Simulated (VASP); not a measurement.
# Al2BP (P3m1) in VASP: further runs, part 2 of 3

VASP 6.6.1.

## 4. Single point, PBE+D3(BJ)

This run uses another cell than the first one, of 25.94 Å³/atom.

INCAR

```
PREC = Accurate
ENCUT = 500
EDIFF = 1E-6
ISMEAR = 0
SIGMA = 0.1
LREAL = False
LASPH = True
NELM = 120
ALGO = Normal
ISIF = 2
LWAVE = False
LCHARG = True
GGA = PE
IVDW = 12
LELF = True
LVHAR = True
NBANDS = 15
GGA_COMPAT = False
```

KPOINTS

```
regular mesh
0
Gamma
  6 6 2
```

POSCAR

```
Al2BP
1.0
    3.8446331100      0.0000000000      0.0000000000
   -1.9223165600      3.3295499400      0.0000000000
    0.0000000000      0.0000000000      8.1048799100
Al B P
2 1 1
Direct
    0.3333333300      0.6666666700      0.0000000000
    0.0000000000      0.0000000000      0.5336143100
    0.3333333300      0.6666666700      0.5336143100
    0.6666666700      0.3333333300      0.0737062000
```

Potentials or basis: VASP PAW PBE potentials, release 64 (Al, B, P).

Run with:

```
> cat potpaw_PBE.64/Al/POTCAR potpaw_PBE.64/B/POTCAR potpaw_PBE.64/P/POTCAR > POTCAR
> mpirun -np 1 vasp_std > vasp.out
```

OUTCAR:

```text
PREC = Accurate
   ENCUT = 500
   EDIFF = 1E-6
   ISMEAR = 0
   LREAL = False
   LASPH = True
   NELM = 120
   ISIF = 2
   GGA = PE
   IVDW = 12
 IVDW          = 12

 ion  position               nearest neighbor table
   1  0.333  0.667  0.000-   4 2.30   4 2.30   4 2.30
   2  0.000  0.000  0.534-   3 2.22   3 2.22   3 2.22
   3  0.333  0.667  0.534-   2 2.22   2 2.22   2 2.22
   4  0.667  0.333  0.074-   1 2.30   1 2.30   1 2.30

  LATTYP: Found a hexagonal cell.
 ALAT       =     3.8446331100
 C/A-ratio  =     2.1081023021

  Lattice vectors:

 A1 = (   3.8446331100,   0.0000000000,   0.0000000000)
 A2 = (  -1.9223165600,   3.3295499400,   0.0000000000)
 A3 = (   0.0000000000,   0.0000000000,   8.1048799100)

Analysis of symmetry for initial positions (statically):
=====================================================================
 Subroutine PRICEL returns:
 Original cell was already a primitive cell.

 Routine SETGRP: Setting up the symmetry group for a
 hexagonal supercell.

 Subroutine GETGRP returns: Found  6 space group operations
 (whereof  6 operations were pure point group operations)
 out of a pool of 24 trial point group operations.

The static configuration has the point symmetry C_3v.

Analysis of symmetry for dynamics (positions and initial velocities):
=====================================================================
 Subroutine PRICEL returns:
 Original cell was already a primitive cell.

 Routine SETGRP: Setting up the symmetry group for a
 hexagonal supercell.

 Subroutine GETGRP returns: Found  6 space group operations
 (whereof  6 operations were pure point group operations)
 out of a pool of 24 trial point group operations.

The dynamic configuration has the point symmetry C_3v.

 Subroutine INISYM returns: Found  6 space group operations
 (whereof  6 operations are pure point group operations),
 and found     1 'primitive' translations

----------------------------------------------------------------------------------------

                                     Primitive cell

  volume of cell :     103.7497

  direct lattice vectors                    reciprocal lattice vectors
     3.844633110  0.000000000  0.000000000     0.260102842  0.150170447  0.000000000
    -1.922316560  3.329549940  0.000000000     0.000000000  0.300340892  0.000000000
     0.000000000  0.000000000  8.104879910     0.000000000  0.000000000  0.123382457

  length of vectors
     3.844633110  3.844633111  8.104879910     0.300340892  0.300340892  0.123382457

  position of ions in fractional coordinates (direct lattice)
     0.333333330  0.666666670  0.000000000
     0.000000000  0.000000000  0.533614310
     0.333333330  0.666666670  0.533614310
     0.666666670  0.333333330  0.073706200

  ion indices of the primitive-cell ions
   primitive index   ion index
                 1           1
                 2           2
                 3           3
                 4           4

----------------------------------------------------------------------------------------

 KPOINTS: regular mesh

Automatic generation of k-mesh.
 Grid dimensions read from file:
 generate k-points for:    6    6    2

 Generating k-lattice:

  Cartesian coordinates                     Fractional coordinates (reciprocal lattice)
[... 36 lines left out ...]
   ions per type =               2   1   1
   NGX,Y,Z   is equivalent  to a cutoff of  12.11, 12.11, 12.31 a.u.
   NGXF,Y,Z  is equivalent  to a cutoff of  24.21, 24.21, 24.61 a.u.
 SYSTEM =  unknown system
   PREC   = accura    normal or accurate (medium, high low for compatibility)
   ISTART =      0    job   : 0-new  1-cont  2-samecut
   ICHARG =      2    charge: 1-file 2-atom 10-const
   ISPIN  =      1    spin polarized calculation?
   LNONCOLLINEAR =      F non collinear calculations
   LSORBIT =      F    spin-orbit coupling
   LASPH  =      T    aspherical Exc in radial PAW
   ENCUT  =  500.0 eV  36.75 Ry    6.06 a.u.   7.01  7.01 14.78*2*pi/ulx,y,z
   NELM   =    120;   NELMIN=  2; NELMDL= -5     # of ELM steps
   EDIFF  = 0.1E-05   stopping-criterion for ELM
   LREAL  =      F    real-space projection
   EDIFFG = 0.1E-04   stopping-criterion for IOM
   NSW    =      0    number of steps for IOM
   IBRION =     -1    ionic relax: 0-MD 1-quasi-New 2-CG
   NFREE  =      0    steps in history (QN), initial steepest desc. (CG)
   ISIF   =      2    stress and relaxation
   ISYM   =      2    0-nonsym 1-usesym 2-fastsym
   POTIM  = 0.5000    time-step for ionic-motion
   TEBEG  =    0.0;   TEEND  =   0.0 temperature during run
   PSTRESS=    0.0 pullay stress
   NELECT =      14.0000    total number of electrons
   NUPDOWN=      -1.0000    fix difference up-down
   EMIN   =  10.00;   EMAX   =-10.00  energy-range for DOS
   EFERMI =   0.00;   METHOD = LEGACY
   ISMEAR =     0;   SIGMA  =   0.10  broadening in eV -4-tet -1-fermi 0-gaus
   EFERMI_NEDOS =   21; number of points for ismear=-14 and -15
   IALGO  =     38    algorithm
   IMIX   =      4    mixing-type and parameters
     AMIX     =   0.40;   BMIX     =  1.00
     AMIX_MAG =   1.60;   BMIX_MAG =  1.00
  volume/ion in A,a.u.               =      25.94       175.03
  Fermi-wavevector in a.u.,A,eV,Ry     =   0.839696  1.586794  9.593312  0.705089
  Thomas-Fermi vector in A             =   1.953956
   LORBIT       =      0    0 simple, 1 ext, 2 COOP (PROOUT), +10 PAW based schemes
   GGA     = PE    functional components
   LHFCALC =     F    Hartree Fock is set to
   AEXX    =    0.0000 exact exchange contribution
   IVDW    =    12    specifies the selected vdW correction
   LEPSILON=     F    determine dielectric tensor
   LRPA    =     F    only Hartree local field effects (RPA)
 non-spin polarized calculation
 Gauss-broadening in eV      SIGMA  =   0.10
  energy-cutoff  :      500.00
  volume of cell :      103.75
 maximum number of plane-waves:      2658
 NGX is ok and might be reduce to    28
   NGX = 13   NGY = 13   NGZ = 29

 number of electron      14.0000000 magnetization

 Free energy of the ion-electron system (eV)
  ---------------------------------------------------
  ext. energy  EPLUGINS =         0.00000000
  ---------------------------------------------------
  free energy    TOTEN  =       -16.78388324 eV

  energy without entropy =      -16.77047511  energy(sigma->0) =      -16.77717917

 E-fermi :   1.9596     XC(G=0):  -7.8412

 val. band max:        1.9153539712   @ k =   0.1667  -0.0000   0.0000
 cond. band min:       1.9975966726   @ k =   0.3333  -0.0000   0.5000
 fundamental gap:      0.0822427014
 Fermi energy:         1.9596349280

 k-point     1 :       0.0000    0.0000    0.0000
  band No.  band energies     occupation
      1      -9.3390      2.00000
      2      -5.7351      2.00000
      3      -1.5765      2.00000
      4       0.8169      2.00000
      5       0.8169      2.00000
      6       1.6750      1.99994
      7       2.8681      0.00000
      8       2.8681      0.00000
      9       3.7464      0.00000
     10       5.4414      0.00000
     11       6.2505      0.00000
     12       6.2505      0.00000
     13       6.9106      0.00000
     14       8.5761      0.00000
[... 221 lines left out ...]
      2      -3.5758      2.00000
      3      -3.3266      2.00000
      4      -2.0762      2.00000
      5      -1.7145      2.00000
      6      -0.1435      2.00000
      7       1.1426      2.00000
      8       2.9072      0.00000
      9       3.7864      0.00000
     10       4.8705      0.00000
     11       5.9132      0.00000
     12       7.1458      0.00000
     13       8.3696      0.00000
     14       8.4498      0.00000
     15       9.2659      0.00000

------------------------ aborting loop because EDIFF is reached ----------------------------------------

 Edisp (eV)   -0.70193

 E8    (eV) :    -0.2865

  FORCE on cell =-STRESS in cart. coord.  units (eV):
  Direction    XX          YY          ZZ          XY          YZ          ZX
  --------------------------------------------------------------------------------------
  -------------------------------------------------------------------------------------
  Total      -2.74861    -2.74861    -2.37581     0.00000     0.00000     0.00000
  in kB     -42.44594   -42.44594   -36.68888     0.00000     0.00000     0.00000
  external pressure =      -40.53 kB  Pullay stress =        0.00 kB

 VOLUME and BASIS-vectors are now :
 -----------------------------------------------------------------------------
  energy-cutoff  :      500.00
  volume of cell :      103.75
      direct lattice vectors                 reciprocal lattice vectors
     3.844633110  0.000000000  0.000000000     0.260102842  0.150170447  0.000000000
    -1.922316560  3.329549940  0.000000000     0.000000000  0.300340892  0.000000000
     0.000000000  0.000000000  8.104879910     0.000000000  0.000000000  0.123382457

 POSITION                                       TOTAL-FORCE (eV/Angst)
 -----------------------------------------------------------------------------------
     -0.00000      2.21970      0.00000        -0.000000     -0.000000      0.065695
      0.00000      0.00000      4.32488         0.000000     -0.000000     -0.046914
     -0.00000      2.21970      4.32488        -0.000000     -0.000000      0.165546
      1.92232      1.10985      0.59738         0.000000      0.000000     -0.184327
 -----------------------------------------------------------------------------------
    total drift:                               -0.000004      0.000002     -0.000147

  FREE ENERGIE OF THE ION-ELECTRON SYSTEM (eV)
  ---------------------------------------------------
  free  energy   TOTEN  =       -17.4858142672 eV

  energy  without entropy=      -17.4724061405  energy(sigma->0) =      -17.47911020
```

OSZICAR:

```text
N       E                     dE             d eps       ncg     rms          rms(c)
DAV:   1     0.289790515015E+02    0.28979E+02   -0.47077E+03   420   0.700E+02
DAV:   2    -0.152997592817E+02   -0.44279E+02   -0.40431E+02   584   0.110E+02
DAV:   3    -0.181951412362E+02   -0.28954E+01   -0.28558E+01   588   0.276E+01
DAV:   4    -0.182428188168E+02   -0.47678E-01   -0.47659E-01   504   0.424E+00
DAV:   5    -0.182440102669E+02   -0.11915E-02   -0.11914E-02   589   0.706E-01    0.647E+00
DAV:   6    -0.169232357435E+02    0.13208E+01   -0.17968E+00   504   0.578E+00    0.326E+00
DAV:   7    -0.167921049919E+02    0.13113E+00   -0.68174E-01   582   0.327E+00    0.158E+00
DAV:   8    -0.167863598723E+02    0.57451E-02   -0.67509E-02   532   0.134E+00    0.648E-01
DAV:   9    -0.167837576295E+02    0.26022E-02   -0.12683E-02   511   0.598E-01    0.185E-01
DAV:  10    -0.167837332019E+02    0.24428E-04   -0.33360E-03   567   0.280E-01    0.132E-01
DAV:  11    -0.167838507548E+02   -0.11755E-03   -0.64522E-04   525   0.142E-01    0.406E-02
DAV:  12    -0.167838727709E+02   -0.22016E-04   -0.57643E-05   539   0.398E-02    0.228E-02
DAV:  13    -0.167838846657E+02   -0.11895E-04   -0.27926E-05   518   0.265E-02    0.969E-03
DAV:  14    -0.167838828408E+02    0.18249E-05   -0.40335E-06   560   0.105E-02    0.256E-03
DAV:  15    -0.167838832375E+02   -0.39671E-06   -0.78599E-07   359   0.467E-03
   1 F= -.17485814E+02 E0= -.17479110E+02  d E =-.134081E-01
```

Run time: 22 s. Hardware: 1 thread of Intel Xeon 8481C, shared host; peak memory 0.21 GiB.

What came out:

- Free energy: -17.4858 eV
- Pressure: -4.1 GPa
- Largest force: 0.184 eV/Å
- Band gap on the k mesh: zero (bands 7 and 8 overlap by 1.21 eV)
- Dispersion energy per atom: -0.175 eV

Forces on the atoms (eV/Å):
```
Al   0.000  0.000  0.066
Al   0.000  0.000 -0.047
B    0.000  0.000  0.166
P    0.000  0.000 -0.184
```

Stress tensor (GPa, compression positive):
```
-4.24  0.00  0.00
 0.00 -4.24  0.00
 0.00  0.00 -3.67
```

Levels at points of the mesh, in eV from the Fermi level:
```
           k point  band 4  band 5  band 6  band 7  band 8  band 9  band 10  band 11
(0.00, 0.00, 0.00)   -1.14   -1.14   -0.28    0.91    0.91    1.79     3.48     4.29
(0.50, 0.00, 0.00)   -3.84   -2.25   -1.48   -0.17    0.07    1.92     2.53     3.39
(0.00, 0.00, 0.50)   -1.40   -1.14   -1.14    0.91    0.91    2.60     4.08     4.28
(0.50, 0.00, 0.50)   -3.88   -2.25   -1.28   -0.18    0.57    1.54     1.86     3.18
```

Caveat: the k points lie up to 0.39 Å⁻¹ apart, too coarse for converged energies and pressures of a metal.

(Part 2 of 3 ends here.)

The gap in the log of VASP goes by the Fermi energy; the results here count the filled bands.